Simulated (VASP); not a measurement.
Al16HRu16 (a cell with a defect): single point with PBE

The system is Al16HRu16 (a cell with a defect).

```xyz
33
Lattice="0.0000 6.0069 6.0069 6.0069 0.0000 6.0069 6.0069 6.0069 0.0000" Properties=species:S:1:pos:R:3 pbc="T T T"
Al   -0.0217    0.0017    0.0036
Al    2.9897    2.9891    3.0084
Al    2.9895    2.9889   -0.0041
Al    5.9850    6.0086    3.0007
Al    2.9695    0.0014    2.9950
Al    5.9693    3.0045    5.9913
Al    5.9689    3.0058    3.0205
Al    8.9879    6.0088    6.0061
Al   -0.0379    3.0045    3.0200
Al    2.9693    6.0083    6.0163
Al    2.9814    6.0088    3.0053
Al    5.9692    9.0127    5.9908
Al    2.9909    3.0225    6.0007
Al    5.9298    6.0087    9.1128
Al    5.9305    6.0087    5.9057
Al    8.9979    9.0292    9.0173
Ru    1.4683    1.5211    1.5023
Ru    4.4627    4.5060    4.4921
Ru    4.4838    4.5050    1.5021
Ru    7.4867    7.5121    4.5051
Ru    4.4625    1.5043    4.5186
Ru    7.4931    4.4571    7.5092
Ru    7.4864    4.5052    4.5056
Ru   10.4904    7.5124    7.5090
Ru    1.4795    4.5052    4.5055
Ru    4.4919    7.5009    7.5090
Ru    4.4626    7.5110    4.4929
Ru    7.4752   10.4957    7.5092
Ru    4.4914    4.5160    7.5090
Ru    7.4867    7.5121   10.5129
Ru    7.4970    7.5669    7.5092
Ru   10.4695   10.5128   10.5263
H     6.8605    6.0166    7.5113
```

* Program: VASP 6.6.1
* Task: single point
* Functional: PBE
* Potentials or basis: VASP PAW PBE potentials, release 64 (Al, Ru_pv, H)
* Cutoff: 520 eV
* k mesh: 2 × 2 × 2
* Occupations: methfessel-paxton, width 0.1 eV
* Spin: no spin polarisation

The pressure is 1.2 GPa and the largest force is 0.047 eV/Å. The band gap on the k mesh is zero (an odd number of electrons rules out a gap without spin polarisation).

Forces in eV/Å, atoms in the order of the input:
```
Al  -0.003  0.001  0.008
Al  -0.001  0.006 -0.002
Al  -0.001  0.008  0.002
Al  -0.003  0.001 -0.007
Al   0.003  0.002  0.003
Al   0.001  0.001  0.002
Al  -0.001  0.001 -0.002
Al   0.007  0.000 -0.003
Al   0.001  0.001 -0.002
Al   0.003  0.003 -0.003
Al   0.005  0.000  0.002
Al  -0.002  0.001  0.002
Al  -0.001 -0.007  0.001
Al   0.005  0.000  0.009
Al   0.006  0.000 -0.004
Al  -0.001 -0.006 -0.001
Ru  -0.003  0.004 -0.001
Ru  -0.001  0.001 -0.001
Ru  -0.002  0.003  0.000
Ru   0.002  0.001  0.003
Ru  -0.002  0.001  0.004
Ru   0.000 -0.018  0.000
Ru   0.001  0.004  0.002
Ru   0.001  0.000  0.000
Ru   0.001  0.004 -0.002
Ru  -0.003  0.006  0.000
Ru  -0.002  0.001 -0.004
Ru  -0.004  0.005  0.000
Ru   0.000  0.004  0.001
Ru   0.002  0.001 -0.003
Ru  -0.006  0.016  0.000
Ru  -0.001  0.001  0.001
H    0.000 -0.046 -0.006
```

Stress tensor (GPa, compression positive):
```
0.83 0.02 0.00
0.02 1.29 0.00
0.00 0.00 1.45
```

Levels at points of the mesh, in eV from the Fermi level:
```
           k point  band 134  band 135  band 136  band 137  band 138  band 139
(0.00, 0.00, 0.00)     -1.19     -1.18      0.10      0.12      0.12      0.35
(0.50, 0.00, 0.00)     -0.29     -0.29     -0.28     -0.26     -0.26      0.01
(0.00, 0.50, 0.00)     -0.29     -0.29     -0.28     -0.26     -0.26      0.01
(0.00, 0.00, 0.50)     -0.29     -0.29     -0.28     -0.26     -0.26      0.01
(0.50, 0.50, 0.50)     -0.29     -0.29     -0.28     -0.26     -0.26      0.01
(0.50, 0.50, 0.00)     -0.49      0.19      0.25      0.61      0.62      0.64
(0.00, 0.50, 0.50)     -0.50      0.23      0.26      0.59      0.60      0.62
(0.50, 0.00, 0.50)     -0.51      0.24      0.24      0.29      0.56      0.62
```

It took 5.4 min on 1 × NVIDIA H100 80GB with 1 thread of AMD EPYC 7R13 Processor (Zen 3), on a shared host, peak memory 1.7 GiB.

Caveat: the k points lie up to 0.45 Å⁻¹ apart, too coarse for converged energies and pressures of a metal.
